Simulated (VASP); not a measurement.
Here is a VASP 6.6.1 calculation.

File INCAR:

```
SYSTEM = WS2
ALGO = Normal ; DIPOL = 0.5 0.5 0.285
EDIFF = 1E-6 ; ENCUT = 400
GGA = PS ; GGA_COMPAT = .False.
IDIPOL = 3 ; ISIF = 2
ISMEAR = 0 ; IVDW = 12
LASPH = .True. ; LCHARG = .False.
LDIPOL = .True. ; LREAL = .False.
LWAVE = .False. ; NBANDS = 20
NELM = 120 ; NELMDL = -8
PREC = Accurate ; SIGMA = 0.03
```

KPOINTS

```
k-points
0
Gamma
  12 12 1
  0 0 0
```

Contents of POSCAR:

```
WS2
1.0
    3.1238466938      0.0000000000      0.0000000000
   -1.5619233469      2.7053305943      0.0000000000
    0.0000000000      0.0000000000     30.0800000023
S W
2 1
Direct
    0.6666666667      0.3333333333      0.2326289286
    0.6666666667      0.3333333333      0.3371849011
    0.3333333333      0.6666666667      0.2849069149
```

Potentials or basis: VASP PAW PBE potentials, release 64 (S, W_sv).

Run with:

```sh
$ cat potpaw_PBE.64/S/POTCAR potpaw_PBE.64/W_sv/POTCAR > POTCAR
$ mpirun -np 1 vasp_std > vasp.out
```

**Question.** Estimate the largest force.

**Answer.** 0.020 eV/Å.

**Question.** What does it give for the band gap on the k mesh?

**Answer.** 1.99 eV (least direct gap 2.04 eV).

**Question.** What does it give for the dispersion energy per atom?

**Answer.** -0.252 eV.

Forces in eV/Å, atoms in the order of the input:
```
S    0.000  0.000 -0.020
S    0.000  0.000  0.020
W    0.000  0.000  0.000
```

Caveat: the PAW data sets were made with another functional, which shifts forces and pressure a little; spin-orbit coupling is left out, which moves the levels of the heavy elements.

The PBEsol+D3(BJ) single point behind this (3 atoms in its input) took 1.9 min on one MPI rank of Intel Xeon 8481C. The host was shared with other jobs.
